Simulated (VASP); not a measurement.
# CrCo (F-43m) in VASP: single point with PBE

Aim: the single point of CrCo with PBE.

Everything below comes from runs of VASP 6.6.1. Logs are shortened: lines on timing, memory, paths and dates and some standing lists are left out, and cuts for length are marked.

## (1) The cell of the first run

The structure is cubic, space group F-43m (No. 216). Conventional cell: a = 5.024 Å, b = 5.024 Å, c = 5.024 Å, α = 90.00°, β = 90.00°, γ = 90.00°. Within 2.9 Å of Cr (site symmetry -43m) lie 4 Co at 2.18 Å. Co (site symmetry -43m) has 4 Cr at 2.18 Å within 2.9 Å.

The cell was generated, and may not be a known phase.

## (2) Single point, PBE, collinear spin, ferrimagnetic start

INCAR

```
  ALGO = Normal
  EDIFF = 1E-6
  ENCUT = 520
  GGA = PE
  ISIF = 2
  ISMEAR = 0
  ISPIN = 2
  LASPH = True
  LCHARG = False
  LMAXMIX = 4
  LORBIT = 11
  LREAL = False
  LWAVE = False
  MAGMOM = 1.32 -0.41
  NBANDS = 22
  NELM = 150
  PREC = Accurate
  SIGMA = 0.1
```

KPOINTS

```
k-points
0
Gamma
  20 20 20
```

POSCAR

```
CrCo
1.0
    0.0000000000      2.5121068308      2.5121068308
    2.5121068308      0.0000000000      2.5121068308
    2.5121068308      2.5121068308      0.0000000000
Cr Co
1 1
Direct
    0.0000000000      0.0000000000      0.0000000000
    0.2500000000      0.2500000000      0.2500000000
```

Potentials or basis: VASP PAW PBE potentials, release 64 (Cr_pv, Co).

Run with:

```console
$ cat potpaw_PBE.64/Cr_pv/POTCAR potpaw_PBE.64/Co/POTCAR > POTCAR
$ mpirun -np 1 vasp_std > vasp.out
```

OUTCAR:

```text
EDIFF = 1E-6
   ENCUT = 520
   GGA = PE
   ISIF = 2
   ISMEAR = 0
   ISPIN = 2
   LASPH = True
   LORBIT = 11
   LREAL = False
   NELM = 150
   PREC = Accurate

 ion  position               nearest neighbor table
   1  0.000  0.000  0.000-   2 2.18   2 2.18   2 2.18   2 2.18
   2  0.250  0.250  0.250-   1 2.18   1 2.18   1 2.18   1 2.18

  LATTYP: Found a face centered cubic cell.
 ALAT       =     5.0242136616

  Lattice vectors:

 A1 = (   0.0000000000,   2.5121068308,   2.5121068308)
 A2 = (   2.5121068308,   0.0000000000,   2.5121068308)
 A3 = (   2.5121068308,   2.5121068308,   0.0000000000)

Analysis of symmetry for initial positions (statically):
=====================================================================
 Subroutine PRICEL returns:
 Original cell was already a primitive cell.

 Routine SETGRP: Setting up the symmetry group for a
 face centered cubic supercell.

 Subroutine GETGRP returns: Found 24 space group operations
 (whereof 24 operations were pure point group operations)
 out of a pool of 48 trial point group operations.

The static configuration has the point symmetry T_d .

Analysis of symmetry for dynamics (positions and initial velocities):
=====================================================================
 Subroutine PRICEL returns:
 Original cell was already a primitive cell.

 Routine SETGRP: Setting up the symmetry group for a
 face centered cubic supercell.

 Subroutine GETGRP returns: Found 24 space group operations
 (whereof 24 operations were pure point group operations)
 out of a pool of 48 trial point group operations.

The dynamic configuration has the point symmetry T_d .

Analysis of structural, dynamic, and magnetic symmetry:
=====================================================================
 Subroutine PRICEL returns:
 Original cell was already a primitive cell.

 Routine SETGRP: Setting up the symmetry group for a
 face centered cubic supercell.

 Subroutine GETGRP returns: Found 24 space group operations
 (whereof 24 operations were pure point group operations)
 out of a pool of 48 trial point group operations.

The overall configuration has the point symmetry T_d .

 Subroutine INISYM returns: Found 24 space group operations
 (whereof 24 operations are pure point group operations),
 and found     1 'primitive' translations

----------------------------------------------------------------------------------------

                                     Primitive cell
[... 113 lines left out ...]
  Fermi-wavevector in a.u.,A,eV,Ry     =   1.427030  2.696696 27.707110  2.036415
  Thomas-Fermi vector in A             =   2.547244
   LORBIT       =     11    0 simple, 1 ext, 2 COOP (PROOUT), +10 PAW based schemes
   GGA     = PE    functional components
   LHFCALC =     F    Hartree Fock is set to
   AEXX    =    0.0000 exact exchange contribution
   IVDW    =     0    specifies the selected vdW correction
   LEPSILON=     F    determine dielectric tensor
   LRPA    =     F    only Hartree local field effects (RPA)
 spin polarized calculation
 Gauss-broadening in eV      SIGMA  =   0.10
  energy-cutoff  :      520.00
  volume of cell :       31.71
 maximum number of plane-waves:       881
   NGX = 13   NGY = 13   NGZ = 13

 number of electron      21.0000013 magnetization       1.0326411

 Free energy of the ion-electron system (eV)
  ---------------------------------------------------
  ext. energy  EPLUGINS =         0.00000000
  ---------------------------------------------------
  free energy    TOTEN  =       -13.95168800 eV

  energy without entropy =      -13.94400525  energy(sigma->0) =      -13.94784663

 E-fermi :   6.3052     XC(G=0): -11.2977

 val. band max:        6.2992101608   @ k =   0.3500   0.1000   0.0500
 cond. band min:       6.3085933260   @ k =   0.4500   0.3500   0.0500
 fundamental gap:      0.0093831653
 Fermi energy:         6.3051686414

 spin component 1

 k-point     1 :       0.0000    0.0000    0.0000
  band No.  band energies     occupation
      1     -37.2663      1.00000
      2     -37.2663      1.00000
      3     -37.2663      1.00000
      4      -0.0965      1.00000
      5       3.6205      1.00000
      6       3.6205      1.00000
[... 589 lines left out ...]
     21      20.9222      0.00000
     22      23.1472      0.00000

 [... further k-points ...]

 spin component 2

 k-point     1 :       0.0000    0.0000    0.0000
  band No.  band energies     occupation
      1     -35.8940      1.00000
      2     -35.8940      1.00000
      3     -35.8940      1.00000
      4       0.0705      1.00000
      5       3.8174      1.00000
      6       3.8174      1.00000
[... 589 lines left out ...]
     21      21.1255      0.00000
     22      23.4025      0.00000

 [... further k-points ...]

------------------------ aborting loop because EDIFF is reached ----------------------------------------

  FORCE on cell =-STRESS in cart. coord.  units (eV):
  Direction    XX          YY          ZZ          XY          YZ          ZX
  --------------------------------------------------------------------------------------
  -------------------------------------------------------------------------------------
  Total       -0.0407749     -0.0407749     -0.0407749      0.0000000     -0.0000000      0.0000000
  in kB       -2.0604358     -2.0604358     -2.0604358      0.0000000     -0.0000000      0.0000000
  external PRESSURE =      -2.0604358 kB  Pullay stress =       0.0000000 kB

 VOLUME and BASIS-vectors are now :
 -----------------------------------------------------------------------------
  energy-cutoff  :      520.00
  volume of cell :       31.71
      direct lattice vectors                 reciprocal lattice vectors
     0.000000000  2.512106831  2.512106831    -0.199036121  0.199036121  0.199036121
     2.512106831  0.000000000  2.512106831     0.199036121 -0.199036121  0.199036121
     2.512106831  2.512106831  0.000000000     0.199036121  0.199036121 -0.199036121

 POSITION                                       TOTAL-FORCE (eV/Angst)
 -----------------------------------------------------------------------------------
      0.00000      0.00000      0.00000         0.000000     -0.000000     -0.000000
      1.25605      1.25605      1.25605        -0.000000      0.000000      0.000000
 -----------------------------------------------------------------------------------
    total drift:                               -0.000001     -0.000001     -0.000000

  FREE ENERGIE OF THE ION-ELECTRON SYSTEM (eV)
  ---------------------------------------------------
  free  energy   TOTEN  =       -13.9516880042 eV

  energy  without entropy=      -13.9440052486  energy(sigma->0) =      -13.94784663

 total charge

# of ion       s       p       d       tot
------------------------------------------
    1        0.432   6.262   4.249  10.942
    2        0.646   0.377   7.441   8.464
--------------------------------------------------
tot          1.078   6.638  11.689  19.405

 magnetization (x)

# of ion       s       p       d       tot
------------------------------------------
    1        0.021   0.006   1.346   1.374
    2       -0.029   0.044  -0.383  -0.368
--------------------------------------------------
tot         -0.007   0.050   0.963   1.006
```

OSZICAR:

```text
N       E                     dE             d eps       ncg     rms          rms(c)
DAV:   1     0.168517024728E+03    0.16852E+03   -0.10321E+04 22720   0.110E+03
DAV:   2    -0.913060472434E+01   -0.17765E+03   -0.16755E+03 22786   0.287E+02
DAV:   3    -0.154792746592E+02   -0.63487E+01   -0.62629E+01 26520   0.671E+01
DAV:   4    -0.155569026139E+02   -0.77628E-01   -0.77609E-01 25302   0.713E+00
DAV:   5    -0.155591875084E+02   -0.22849E-02   -0.22849E-02 27318   0.126E+00    0.118E+01
DAV:   6    -0.164082336627E+02   -0.84905E+00   -0.17275E+01 26344   0.364E+01    0.229E+01
DAV:   7    -0.155316669467E+02    0.87657E+00   -0.22764E+01 27196   0.560E+01    0.132E+01
DAV:   8    -0.139511000189E+02    0.15806E+01   -0.19754E+00 26630   0.216E+01    0.284E+00
DAV:   9    -0.139436133472E+02    0.74867E-02   -0.15169E-01 28618   0.294E+00    0.135E+00
DAV:  10    -0.139501394375E+02   -0.65261E-02   -0.60998E-02 29106   0.221E+00    0.600E-01
DAV:  11    -0.139513997662E+02   -0.12603E-02   -0.12449E-02 29012   0.960E-01    0.214E-01
DAV:  12    -0.139516404479E+02   -0.24068E-03   -0.74363E-04 31754   0.206E-01    0.665E-02
DAV:  13    -0.139516740353E+02   -0.33587E-04   -0.78034E-05 31132   0.846E-02    0.306E-02
DAV:  14    -0.139516875399E+02   -0.13505E-04   -0.37427E-05 31294   0.671E-02    0.118E-02
DAV:  15    -0.139516880042E+02   -0.46427E-06   -0.76967E-06 31048   0.201E-02
   1 F= -.13951688E+02 E0= -.13947847E+02  d E =-.768276E-02  mag=     1.0328
```

stdout:

```text
POSCAR found type information on POSCAR CrCo
 POSCAR found :  2 types and       2 ions
 scaLAPACK will be used
 LDA part: xc-table for (Slater+PW92), standard interpolation
 POSCAR, INCAR and KPOINTS ok, starting setup
 FFT: planning ... GRIDC
 FFT: planning ... GRID_SOFT
 FFT: planning ... GRID
 WAVECAR not read
 entering main loop
```

Run time: 13 min. Hardware: 1 thread of Oxide Virtual Turin-like, shared host; peak memory 0.35 GiB.

Results:

* Free energy: -13.9517 eV
* Pressure: -0.2 GPa
* Band gap on the k mesh: zero (filled and empty bands overlap)
* Net moment: 1.03 μB per cell
* Site moments: Cr +1.37; Co -0.37 μB
* Valence electrons inside the program's atomic spheres: Cr 10.94; Co 8.46

Levels at points of the mesh, in eV from the Fermi level:
Spin up:
| k point | band 7 | band 8 | band 9 | band 10 | band 11 | band 12 | band 13 | band 14 | band 15 | band 16 |
| --- | --- | --- | --- | --- | --- | --- | --- | --- | --- | --- |
| (0.00, 0.00, 0.00) | -2.33 | -2.33 | -2.33 | -0.35 | -0.35 | -0.35 | 1.15 | 1.15 | 6.61 | 13.48 |
| (0.50, 0.00, 0.00) | -2.54 | -2.35 | -2.35 | -1.09 | 0.10 | 0.10 | 1.03 | 1.03 | 2.43 | 6.61 |
| (0.50, 0.50, 0.00) | -2.28 | -1.51 | -1.34 | -1.14 | -0.35 | 1.23 | 1.23 | 2.16 | 2.98 | 5.02 |
Spin down:
| k point | band 6 | band 7 | band 8 | band 9 | band 10 | band 11 | band 12 | band 13 | band 14 | band 15 |
| --- | --- | --- | --- | --- | --- | --- | --- | --- | --- | --- |
| (0.00, 0.00, 0.00) | -2.49 | -2.31 | -2.31 | -2.31 | 0.25 | 0.25 | 0.25 | 2.06 | 2.06 | 8.48 |
| (0.50, 0.00, 0.00) | -2.42 | -2.42 | -2.28 | -2.28 | -0.99 | 0.81 | 0.81 | 1.85 | 1.85 | 3.03 |
| (0.50, 0.50, 0.00) | -2.24 | -2.24 | -1.48 | -1.11 | -1.07 | 1.12 | 1.90 | 1.90 | 2.27 | 3.86 |
